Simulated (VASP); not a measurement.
Here is a VASP 6.6.1 calculation.

File INCAR:

```
SYSTEM = Ge
ALGO = Normal ; EDIFF = 1E-6
ENCUT = 520 ; GGA = PS
ISIF = 2 ; ISMEAR = 0
LASPH = .True. ; LCHARG = .False.
LREAL = .False. ; LWAVE = .False.
NBANDS = 21 ; NELM = 100
PREC = Accurate ; SIGMA = 0.15
```

Contents of KPOINTS:

```
k-points
0
Gamma
  18 18 10
  0 0 0
```

Contents of POSCAR:

```
Ge
1.0
    1.4880529250     -2.5946896100      0.0000000000
    1.4880529250      2.5946896100      0.0000000000
    0.0000000000      0.0000000000      4.7275957900
Ge
2
Direct
    0.5509326041      0.4490673959      0.1230855964
    0.3334466300      0.6665533700      0.7500000000
```

Potentials or basis: VASP PAW PBE potentials, release 64 (Ge_d).

Launch:

```bash
$ cat potpaw_PBE.64/Ge_d/POTCAR > POTCAR
$ mpirun -np 1 vasp_std > vasp.out
```

(1) Estimate the band gap on the k mesh.

(2) Predict the largest force.

(3) What does it give for the pressure?

Answers

(1) zero (bands 14 and 15 overlap by 7.73 eV).

(2) 6.446 eV/Å.

(3) 21.3 GPa.

Caveat: the cell differs from its parent crystal (atom 1 (Ge) moved by (+0.600, -0.600) A along y and z); the stress differs along the axes, from 4 to 38 GPa; the PAW data sets were made with another functional, which shifts forces and pressure a little.

Run time: the PBEsol single point behind this (2 atoms in its input) took 7.6 min of wall time on one MPI rank of Intel Xeon Platinum 8375C (Ice Lake). The host was shared with other jobs.
